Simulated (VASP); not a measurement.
# Li2TaO3: single point with PBE

Li2TaO3:

```
Li Ta O
1.0
     3.78550    0.00000    0.00000
     0.00000    3.78550    0.00000
     0.00000    0.00000    7.69346
Li Ta O
2 1 3
Cartesian
  0.0000 0.0000 7.7116
  0.0000 0.0000 4.1608
  1.8928 1.8928 2.7570
  1.8928 1.8928 0.9525
  1.8928 0.0000 3.3480
  0.0000 1.8928 3.3480
```

The cell was generated, and may not be a known phase.

```
Program             : VASP 6.6.1
Task                : single point
Functional          : PBE
Potentials or basis : VASP PAW PBE potentials, release 64 (Li_sv, Ta_sv_GW, O)
Cutoff              : 880 eV
k mesh              : 10 × 10 × 6
Occupations         : gaussian, width 0.1 eV
Spin                : no spin polarisation
```

The pressure is 0.3 GPa. The largest force is 0.188 eV/Å and the band gap on the k mesh is zero (an odd number of electrons rules out a gap without spin polarisation).

Forces in eV/Å, atoms in the order of the input:
```
Li   0.000  0.000  0.000
Li   0.000  0.000 -0.005
Ta   0.000  0.000  0.173
O    0.000  0.000 -0.188
O    0.000  0.000  0.010
O    0.000  0.000  0.010
```

Stress tensor (GPa, compression positive):
```
0.15 0.00 0.00
0.00 0.15 0.00
0.00 0.00 0.51
```

Levels at points of the mesh, in eV from the Fermi level:
| k point | band 15 | band 16 | band 17 | band 18 | band 19 | band 20 | band 21 | band 22 |
| --- | --- | --- | --- | --- | --- | --- | --- | --- |
| (0.00, 0.00, 0.00) | -5.50 | -5.50 | -4.61 | -4.61 | -1.32 | -0.80 | 1.03 | 2.70 |
| (0.50, 0.00, 0.00) | -6.06 | -5.69 | -5.10 | -4.82 | 0.80 | 0.91 | 1.22 | 1.46 |
| (0.50, 0.50, 0.00) | -5.93 | -5.10 | -5.10 | -3.89 | 1.28 | 1.30 | 1.47 | 1.47 |
| (0.00, 0.00, 0.50) | -5.50 | -5.50 | -4.61 | -4.61 | -0.89 | -0.80 | 0.13 | 2.71 |
| (0.50, 0.00, 0.50) | -6.06 | -5.67 | -5.07 | -4.82 | 0.67 | 1.22 | 1.55 | 1.69 |
| (0.50, 0.50, 0.50) | -5.94 | -5.08 | -5.08 | -3.89 | 1.24 | 1.40 | 1.40 | 1.49 |

Wall time 12 min on 1 thread of Intel(R) Xeon(R) Platinum 8259CL CPU @ 2.50GHz (Skylake/Cascade Lake), with other jobs on the host, peak memory 0.73 GiB.

Caveat: spin-orbit coupling is left out, which moves the levels of the heavy elements; an odd number of electrons without spin polarisation forces a metal; a magnetic or distorted state may lie lower.
